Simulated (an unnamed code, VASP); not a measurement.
SiC2 in VASP and in the unnamed code

```
Si C
1.0
     2.45641    0.00000   -0.01531
     0.00000    4.24240    0.00000
    -0.72580    0.00000    9.77573
Si C
2 4
Direct
  0.73821 0.00000 0.93767
  0.77901 0.50000 0.06293
  0.49570 0.16674 0.49989
  0.99568 0.66674 0.49981
  0.99568 0.33326 0.49981
  0.49570 0.83326 0.49989
```

Change from the starting cell: the structure that the rattled cell fell into.

Alike in both runs: functional PBE; k mesh 16 × 10 × 4; occupations gaussian, width 0.1 eV; no spin polarisation.

The unnamed code relaxed the structure, and its values are those at the end. VASP's run is a single point on that final structure, the one shown.

```csv
,VASP,unnamed code
version,VASP 6.6.1,unnamed code
potentials or method,"VASP PAW PBE potentials, release 64 (Si, C)","scalar-relativistic, plane waves, PAW"
plane-wave cutoff (eV),520,420
valence electrons in the cell,24,24
```

```csv
,VASP,unnamed code,unnamed code less VASP
gap on the k mesh at the Fermi level (eV),none,none,-
pressure (GPa),0.2,0.0,-0.14
```

A gap of «none» marks a metal or a gap that the smearing closes. The functional is the same, so the differences come from potentials, cutoffs and numerics.

Cost of the runs:

|  | VASP | unnamed code |
| --- | --- | --- |
| wall time | not given | 186 s |
| run on | 1 core | 1 thread |
| processor | Intel Xeon 6975P-C (Granite Rapids) | Intel Xeon 6975P-C (Granite Rapids) |
| launch command | `mpirun -np 1 vasp_std > vasp.out` | `dft run input.yaml --threads 1 --pin off --max-ram 2560MiB --backend cpu --events-out ev --progress --plain --runs-dir out` |

Each time is that of a single run on a shared host, so it is rough. The unnamed code's time covers its whole relaxation, of 10 steps. The unnamed code was a development build.
